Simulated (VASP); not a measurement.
# Hf (Fm-3m) in VASP: settings compared, part 2 of 2

VASP 6.6.1. The steps go on from the part before.

## (3) Single point, PBEsol (Ir replaced by Hf, lengths x 1.145, strained)

The input, INCAR:

```
SYSTEM = Hf
PREC     = Accurate       ! precision mode
ENCUT    = 500            ! plane-wave cutoff, eV
EDIFF    = 1E-6           ! SCF threshold, eV
ISMEAR   = 0              ! smearing method
SIGMA    = 0.1            ! smearing width, eV
LREAL    = .FALSE.        ! projectors in reciprocal space
LASPH    = .TRUE.         ! aspherical terms in the spheres
NELM     = 120            ! most SCF steps
ALGO     = Normal         ! electronic algorithm
ISIF     = 2              ! what is computed and relaxed
LWAVE    = .FALSE.        ! write WAVECAR
LCHARG   = .TRUE.         ! write CHGCAR
GGA      = PS             ! functional
LELF     = .TRUE.         ! ELF
LVHAR    = .TRUE.       
NBANDS   = 11             ! bands
GGA_COMPAT= .FALSE.
```

The input, KPOINTS:

```
Automatic mesh
0
G
  6 6 6
  0 0 0
```

The input, POSCAR:

```
Hf
1.0
    0.0000000000      2.2697177573      2.2697177573
    2.2697177573      0.0000000000      2.2697177573
    2.2697177573      2.2697177573      0.0000000000
Hf
1
Direct
    0.0000000000      0.0000000000      0.0000000000
```

Potentials or basis: VASP PAW PBE potentials, release 64 (Hf_pv).

Started as:

```console
cat potpaw_PBE.64/Hf_pv/POTCAR > POTCAR
mpirun -np 1 vasp_std > vasp.out
```

OUTCAR:

```text
SYSTEM = Hf
   PREC = Accurate
   ENCUT = 500
   EDIFF = 1E-6
   ISMEAR = 0
   LREAL = .FALSE.
   LASPH = .TRUE.
   NELM = 120
   ISIF = 2
   GGA = PS

 ion  position               nearest neighbor table
   1  0.000  0.000  0.000-

  LATTYP: Found a face centered cubic cell.
 ALAT       =     4.5394355146

  Lattice vectors:

 A1 = (   0.0000000000,   2.2697177573,   2.2697177573)
 A2 = (   2.2697177573,   0.0000000000,   2.2697177573)
 A3 = (   2.2697177573,   2.2697177573,   0.0000000000)

Analysis of symmetry for initial positions (statically):
=====================================================================
 Subroutine PRICEL returns:
 Original cell was already a primitive cell.

 Routine SETGRP: Setting up the symmetry group for a
 face centered cubic supercell.

 Subroutine GETGRP returns: Found 48 space group operations
 (whereof 48 operations were pure point group operations)
 out of a pool of 48 trial point group operations.

The static configuration has the point symmetry O_h .

Analysis of symmetry for dynamics (positions and initial velocities):
=====================================================================
 Subroutine PRICEL returns:
 Original cell was already a primitive cell.

 Routine SETGRP: Setting up the symmetry group for a
 face centered cubic supercell.

 Subroutine GETGRP returns: Found 48 space group operations
 (whereof 48 operations were pure point group operations)
 out of a pool of 48 trial point group operations.

The dynamic configuration has the point symmetry O_h .

 Subroutine INISYM returns: Found 48 space group operations
 (whereof 48 operations are pure point group operations),
 and found     1 'primitive' translations

----------------------------------------------------------------------------------------

                                     Primitive cell

[... 102 lines left out ...]
  Thomas-Fermi vector in A             =   2.368102
   LORBIT       =      0    0 simple, 1 ext, 2 COOP (PROOUT), +10 PAW based schemes
   GGA     = PS    functional components
   LHFCALC =     F    Hartree Fock is set to
   AEXX    =    0.0000 exact exchange contribution
   IVDW    =     0    specifies the selected vdW correction
   LEPSILON=     F    determine dielectric tensor
   LRPA    =     F    only Hartree local field effects (RPA)
 non-spin polarized calculation
 Gauss-broadening in eV      SIGMA  =   0.10
  energy-cutoff  :      500.00
  volume of cell :       23.39
 maximum number of plane-waves:       609
   NGX = 11   NGY = 11   NGZ = 11

 number of electron      10.0000000 magnetization

 Free energy of the ion-electron system (eV)
  ---------------------------------------------------
  ext. energy  EPLUGINS =         0.00000000
  ---------------------------------------------------
  free energy    TOTEN  =       -10.38956659 eV

  energy without entropy =      -10.37283183  energy(sigma->0) =      -10.38119921

 E-fermi :   4.2454     XC(G=0): -11.1942

 val. band max:        4.2239740263   @ k =  -0.1667   0.1667   0.0000
 cond. band min:       4.2528664035   @ k =  -0.3333   0.3333   0.1667
 fundamental gap:      0.0288923772
 Fermi energy:         4.2453725606

 k-point     1 :       0.0000    0.0000    0.0000
  band No.  band energies     occupation
      1     -25.8576      2.00000
      2     -25.8576      2.00000
      3     -25.8576      2.00000
      4      -2.7808      2.00000
      5       5.6413      0.00000
      6       5.6413      0.00000
      7       5.6413      0.00000
      8       8.2699      0.00000
      9       8.2699      0.00000
     10      15.4927      0.00000
     11      17.1527      0.00000
[... 197 lines left out ...]
 k-point    16 :      -0.3333    0.5000    0.1667
  band No.  band energies     occupation
      1     -26.4170      2.00000
      2     -26.2150      2.00000
      3     -26.1180      2.00000
      4       2.1399      2.00000
      5       3.0359      2.00000
      6       4.9717      0.00000
      7       7.5365      0.00000
      8      10.8641      0.00000
      9      12.4867      0.00000
     10      12.7469      0.00000
     11      13.7691      0.00000

------------------------ aborting loop because EDIFF is reached ----------------------------------------

  FORCE on cell =-STRESS in cart. coord.  units (eV):
  Direction    XX          YY          ZZ          XY          YZ          ZX
  --------------------------------------------------------------------------------------
  -------------------------------------------------------------------------------------
  Total       -1.1759077     -1.1759077     -1.1759077      0.0000000      0.0000000     -0.0000000
  in kB      -80.5634851    -80.5634851    -80.5634851      0.0000000      0.0000000     -0.0000000
  external PRESSURE =     -80.5634851 kB  Pullay stress =       0.0000000 kB

 VOLUME and BASIS-vectors are now :
 -----------------------------------------------------------------------------
  energy-cutoff  :      500.00
  volume of cell :       23.39
      direct lattice vectors                 reciprocal lattice vectors
     0.000000000  2.269717757  2.269717757    -0.220291707  0.220291707  0.220291707
     2.269717757  0.000000000  2.269717757     0.220291707 -0.220291707  0.220291707
     2.269717757  2.269717757  0.000000000     0.220291707  0.220291707 -0.220291707

 POSITION                                       TOTAL-FORCE (eV/Angst)
 -----------------------------------------------------------------------------------
      0.00000      0.00000      0.00000         0.000000      0.000000     -0.000000
 -----------------------------------------------------------------------------------
    total drift:                                0.000000      0.000000     -0.000000

  FREE ENERGIE OF THE ION-ELECTRON SYSTEM (eV)
  ---------------------------------------------------
  free  energy   TOTEN  =       -10.3895665869 eV

  energy  without entropy=      -10.3728318282  energy(sigma->0) =      -10.38119921
```

OSZICAR:

```text
N       E                     dE             d eps       ncg     rms          rms(c)
DAV:   1     0.132789994872E+02    0.13279E+02   -0.54703E+03   352   0.795E+02
DAV:   2    -0.103467409795E+02   -0.23626E+02   -0.22794E+02   439   0.159E+02
DAV:   3    -0.107975256062E+02   -0.45078E+00   -0.44930E+00   435   0.151E+01
DAV:   4    -0.107995804541E+02   -0.20548E-02   -0.20547E-02   402   0.130E+00
DAV:   5    -0.107995943436E+02   -0.13890E-04   -0.13889E-04   445   0.907E-02    0.434E+01
DAV:   6    -0.104969539737E+02    0.30264E+00   -0.25643E-01   391   0.360E+00    0.263E+01
DAV:   7    -0.103966355444E+02    0.10032E+00   -0.39337E-01   400   0.438E+00    0.139E+00
DAV:   8    -0.103895644060E+02    0.70711E-02   -0.29905E-02   391   0.128E+00    0.317E-01
DAV:   9    -0.103895681031E+02   -0.36970E-05   -0.55910E-04   418   0.200E-01    0.556E-02
DAV:  10    -0.103895668776E+02    0.12255E-05   -0.35630E-05   408   0.448E-02    0.624E-02
DAV:  11    -0.103895665869E+02    0.29070E-06   -0.27065E-06   423   0.129E-02
   1 F= -.10389567E+02 E0= -.10381199E+02  d E =-.167348E-01
```

stdout:

```text
POSCAR found type information on POSCAR Hf
 POSCAR found :  1 types and       1 ions
 scaLAPACK will be used
 -----------------------------------------------------------------------------
|                                                                             |
|                                                                             |
|     You enforced a specific xc type in the INCAR file but a different       |
|     I HOPE YOU KNOW WHAT YOU ARE DOING!                                     |
|                                                                             |
 -----------------------------------------------------------------------------

 LDA part: xc-table for (Slater+PW92), standard interpolation
 POSCAR, INCAR and KPOINTS ok, starting setup
 FFT: planning ... GRIDC
 FFT: planning ... GRID_SOFT
 FFT: planning ... GRID
 WAVECAR not read
 entering main loop
```

It took 2.7 s on 1 thread of Intel Xeon 8481C, shared host; peak memory 0.13 GiB.

Results:

```yaml
Free_energy: -10.3896 eV
Pressure: -8.1 GPa
Band_gap_on_the_k_mesh: zero (bands 5 and 6 overlap by 1.43 eV)
```

Caveat: the k points lie up to 0.40 Å⁻¹ apart, too coarse for converged energies and pressures of a metal; the cell differs from its parent crystal (Ir replaced by Hf, lengths x 1.145, strained); the PAW data sets were made with another functional, which shifts forces and pressure a little; spin-orbit coupling is left out, which moves the levels of the heavy elements.

## (4) Single point, PBEsol+D4

This run uses another cell than the first one, of 19.50 Å³/atom.

The input, INCAR:

```
ALGO = Normal
EDIFF = 1E-6
ENCUT = 500
GGA = PS
GGA_COMPAT = False
ISIF = 2
ISMEAR = 0
IVDW = 13
LASPH = True
LCHARG = True
LELF = True
LREAL = False
LVHAR = True
LWAVE = False
NBANDS = 11
NELM = 120
PREC = Accurate
SIGMA = 0.1
```

The input, KPOINTS:

```
k-points
0
Gamma
  16 16 16
```

The input, POSCAR:

```
Hf
1.0
    0.0000000000      2.1365087124      2.1365087124
    2.1365087124      0.0000000000      2.1365087124
    2.1365087124      2.1365087124      0.0000000000
Hf
1
Direct
    0.0000000000      0.0000000000      0.0000000000
```

Started as:

```console
cat potpaw_PBE.64/Hf_pv/POTCAR > POTCAR
mpirun -np 1 vasp_std > vasp.out
```

Run time: 14 s. Hardware: 1 thread of Intel Xeon 8481C, shared host; peak memory 0.16 GiB.

The run converged. Its results:

* Free energy: -10.5045 eV
* Pressure: 11.3 GPa
* Band gap on the k mesh: zero (bands 5 and 6 overlap by 1.89 eV)
* Dispersion energy per atom: -0.140 eV

Levels at points of the mesh, in eV from the Fermi level:
```csv
k point,band 1,band 2,band 3,band 4,band 5,band 6,band 7,band 8,band 9,band 10
"(0.00, 0.00, 0.00)",-29.48,-29.48,-29.48,-7.69,1.41,1.41,1.41,4.72,4.72,11.81
"(0.50, 0.00, 0.00)",-30.76,-29.64,-29.64,-4.09,1.12,1.12,1.13,7.29,7.29,11.20
"(0.50, 0.50, 0.00)",-30.68,-29.93,-29.93,-3.90,-2.70,3.37,7.31,8.07,8.07,11.13
```

Caveat: the cell stands under pressure; the PAW data sets were made with another functional, which shifts forces and pressure a little; spin-orbit coupling is left out, which moves the levels of the heavy elements.

## (5) Overview

| level | spin | cell | k mesh | gap on the mesh (eV) | pressure (GPa) |
| --- | --- | --- | --- | --- | --- |
| PBEsol | non-collinear, zero start, SOC | a = 3.210 Å, angles 60.0°, 1 atom | 16 × 16 × 16 | - | -8.4 |
| PBEsol | off | a = 3.210 Å, angles 60.0°, 1 atom | 6 × 6 × 6 | none | -8.1 |
| PBEsol+D4 | off | a = 3.021 Å, angles 60.0°, 1 atom | 16 × 16 × 16 | none | 11.3 |

Alike in all rows: task single point; potentials or basis VASP PAW PBE potentials, release 64 (Hf_pv); cutoff (eV) 500; smearing gaussian 0.1 eV.

Caveats: some runs use coarse meshes; the PAW data sets were made with another functional, which shifts forces and pressure a little; spin-orbit coupling is left out, which moves the levels of the heavy elements (at least some runs); the cell stands under tension (at least some runs); the cell stands under pressure (at least some runs).

Absolute energies hang on the potentials; compare differences alone.

The gap in the log of VASP goes by the Fermi energy; the results here count the filled bands.